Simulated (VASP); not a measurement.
Here is a VASP 6.6.1 calculation.

File INCAR:

```
SYSTEM = MnO2
ALGO = Normal
EDIFF = 1E-6
ENCUT = 520
GGA = PS
ISIF = 2
ISMEAR = -1
ISPIN = 2
LASPH = .TRUE.
LCHARG = .TRUE.
LDAU = .TRUE.
LDAUJ = 0 0
LDAUL = 2 -1
LDAUPRINT = 1
LDAUTYPE = 2
LDAUU = 3.5 0
LELF = .TRUE.
LMAXMIX = 4
LORBIT = 11
LREAL = .FALSE.
LVHAR = .TRUE.
LWAVE = .FALSE.
MAGMOM = 4 0 0
NBANDS = 24
NELM = 150
PREC = Accurate
SIGMA = 0.1
```

The input KPOINTS:

```
k-points
0
G
  12 12 12
  0 0 0
```

File POSCAR:

```
MnO2
1.0
    1.4472321909      0.8355598956      4.6442533361
   -1.4472321909      0.8355598956      4.6442533361
    0.0000000000     -1.6711197912      4.6442533361
Mn O
1 2
Direct
    0.0000000000      0.0000000000      0.0000000000
    0.2643644900      0.2643644900      0.2643644900
    0.7356355100      0.7356355100      0.7356355100
```

Potentials or basis: VASP PAW PBE potentials, release 64 (Mn_pv, O).

Launch:

```sh
$ cat potpaw_PBE.64/Mn_pv/POTCAR potpaw_PBE.64/O/POTCAR > POTCAR
$ mpirun -np 1 vasp_std > vasp.out
```

What does it give for the net moment?

3.00 μB per cell.

What does it give for the pressure?

-3.6 GPa.

What does it give for the site moments?

Mn +3.18; O -0.10 μB.

Estimate the band gap on the k mesh.

1.75 eV (least direct gap 1.86 eV).

Forces on the atoms (eV/Å):
```
Mn   0.000  0.000  0.000
O    0.000  0.000  0.355
O    0.000  0.000 -0.355
```

Caveat: the cell stands under tension; the PAW data sets were made with another functional, which shifts forces and pressure a little; a cell with one magnetic atom can't hold antiferromagnetic order, which such compounds often take. The state reached can hang on the start; a lower one may exist.

Cost: the PBEsol+U single point behind this (3 atoms in its input) took 25 min of wall time on one MPI rank of Intel Xeon 8259CL. The host was shared, so the time is rough.
